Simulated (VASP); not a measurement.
Wanted: the native input for a VASP 6.6.1 run.

| Property | Result |
| --- | --- |
| Task | single point |
| Functional | PBE |
| Potentials or basis | VASP PAW PBE potentials, release 64 (Ga_d, Pt, S) |
| Cutoff | 500 eV |
| k mesh | 3 × 3 × 2 |
| Occupations | gaussian, width 0.15 eV |
| Spin | no spin polarisation |
| Dipole correction | no |
| Further INCAR settings | ALGO = Normal; EDIFF = 1e-06; NBANDS = 39 |

The structure of Ga2PtS4 lies in POSCAR:

```
Ga2PtS4
1.0
    5.1482197867      0.0000000000      0.0000000000
    0.0000000000      5.1482197867      0.0000000000
    0.0000000000      0.0000000000      5.8424960923
Ga Pt S
2 1 4
Direct
    0.0000000000      0.5000000000      0.5000000000
    0.5000000000      0.0000000000      0.5000000000
    0.0000000000      0.0000000000      0.0000000000
    0.2544408614      0.2544408614      0.2542859973
    0.2544408614      0.7455591386      0.7457140027
    0.7455591386      0.7455591386      0.2542859973
    0.7455591386      0.2544408614      0.7457140027
```

The cell was generated, and may not be a known phase.

The input as run:

INCAR

```
SYSTEM = Ga2PtS4
PREC = Accurate
ENCUT = 500
EDIFF = 1E-6
ISMEAR = 0
SIGMA = 0.15
LREAL = .FALSE.
LASPH = .TRUE.
NELM = 120
ALGO = Normal
ISIF = 2
LWAVE = .FALSE.
LCHARG = .TRUE.
GGA = PE
LELF = .TRUE.
LVHAR = .TRUE.
NBANDS = 39
GGA_COMPAT = .FALSE.
```

KPOINTS

```
Automatic mesh
0
G
  3 3 2
  0 0 0
```

Potentials or basis: VASP PAW PBE potentials, release 64 (Ga_d, Pt, S).

Launch:

```bash
$ cat potpaw_PBE.64/Ga_d/POTCAR potpaw_PBE.64/Pt/POTCAR potpaw_PBE.64/S/POTCAR > POTCAR
$ mpirun -np 1 vasp_std > vasp.out
```

Results of the run:

| Item | Value |
| --- | --- |
| Pressure | -0.3 GPa |
| Largest force | 0.043 eV/Å |
| Band gap on the k mesh | zero (bands 30 and 31 overlap by 0.74 eV) |

Caveat: the k points lie up to 0.54 Å⁻¹ apart, too coarse for converged energies and pressures of a metal; spin-orbit coupling is left out, which moves the levels of the heavy elements.

Wall time 51 s on 1 thread of Intel Xeon 8481C (shared host), peak memory 0.27 GiB.
